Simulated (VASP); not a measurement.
GaN:

```
Ga N
1.0
     0.00000    2.25350    2.25350
     2.25350    0.00000    2.25350
     2.25350    2.25350    0.00000
Ga N
1 1
Direct
  0.00000 0.00000 0.00000
  0.75000 0.75000 0.75000
```

* Program: VASP 6.6.1
* Task: relaxation of cell and atoms
* Functional: PBE
* Potentials or basis: VASP PAW PBE potentials, release 64 (Ga_d, N)
* Cutoff: 600 eV
* k mesh: 10 × 10 × 10
* Occupations: gaussian, width 0.02 eV
* Spin: no spin polarisation

At the start: pressure 4.9 GPa; volume 11.44 Å³/atom.

Question: Where does the relaxation end?

Answer: Over 3 steps the energy falls by 4.7 meV/atom and the volume is 11.76 Å³/atom (+2.8 %); space group F-43m (No. 216, to 0.1 Å) before and after.

Step by step:
```
step  energy change (eV)  largest force (eV/Å)  pressure (GPa)  volume (Å³)
   1              0.0000                0.0000            4.92        22.89
   2             -0.0029                0.0000           -3.73        24.07
   3             -0.0095                0.0000           -0.02        23.52
```

Final structure:
```cif
data_structure
_symmetry_space_group_name_H-M 'P 1'
_symmetry_Int_Tables_number 1
_cell_length_a 3.2161
_cell_length_b 3.2161
_cell_length_c 3.2161
_cell_angle_alpha 60.000
_cell_angle_beta 60.000
_cell_angle_gamma 60.000
_cell_volume 23.52
loop_
_atom_site_label
_atom_site_type_symbol
_atom_site_fract_x
_atom_site_fract_y
_atom_site_fract_z
_atom_site_occupancy
Ga1 Ga 0.00000 0.00000 0.00000 1
N1 N 0.75000 0.75000 0.75000 1
```

Time and hardware: the PBE cell relaxation behind this (2 atoms in its input) took 46 s (wall time) on one MPI rank of Intel Xeon 8481C. The command was `mpirun -np 1 vasp_std > vasp.out`. The host was shared, so the time is rough.
